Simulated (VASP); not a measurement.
Set up this calculation in VASP 6.6.1, as the native input.

```yaml
Task: single point
Functional: PBE
Potentials_or_basis: VASP PAW PBE potentials, release 64 (Si, Ge_d, S)
Cutoff: 500 eV
k_mesh: 8 × 6 × 6
Occupations: gaussian, width 0.01 eV
Spin: no spin polarisation
Dipole_correction: no
Further_INCAR_settings: ALGO = Normal; EDIFF = 1e-06; NBANDS = 26
```

The structure of SiGeS3 lies in POSCAR:

```
SiGeS3
1.0
    3.4039335727      0.0000000000      0.0000000000
    0.0000000000      3.2575400118      6.4810188758
    0.0000000000     -3.2575400118      6.4810188758
Si Ge S
1 1 3
Direct
    0.0000000000      0.0604647499      0.0604647499
    0.5000000000      0.5634547074      0.5634547074
    0.5000000000      0.9545590537      0.9545590537
    0.0000000000      0.8913659810      0.4221554679
    0.0000000000      0.4221554679      0.8913659810
```

One way to write it, as run:

INCAR

```
ALGO = Normal
EDIFF = 1E-6
ENCUT = 500
GGA = PE
GGA_COMPAT = F
ISIF = 2
ISMEAR = 0
LASPH = T
LCHARG = T
LELF = T
LREAL = F
LVHAR = T
LWAVE = F
NBANDS = 26
NELM = 120
PREC = Accurate
SIGMA = 0.01
```

KPOINTS

```
k-points
0
Gamma
  8 6 6
```

Potentials or basis: VASP PAW PBE potentials, release 64 (Si, Ge_d, S).

Run with:

```bash
$ cat potpaw_PBE.64/Si/POTCAR potpaw_PBE.64/Ge_d/POTCAR potpaw_PBE.64/S/POTCAR > POTCAR
$ mpirun -np 1 vasp_std > vasp.out
```

Results of the run:

```json
{"Pressure": "-0.1 GPa", "Largest force": "0.034 eV/Å", "Band gap on the k mesh": "1.67 eV (least direct gap 1.76 eV)"}
```

It took 7.5 min on 1 thread of Intel Xeon 8259CL (shared host), peak memory 0.39 GiB.
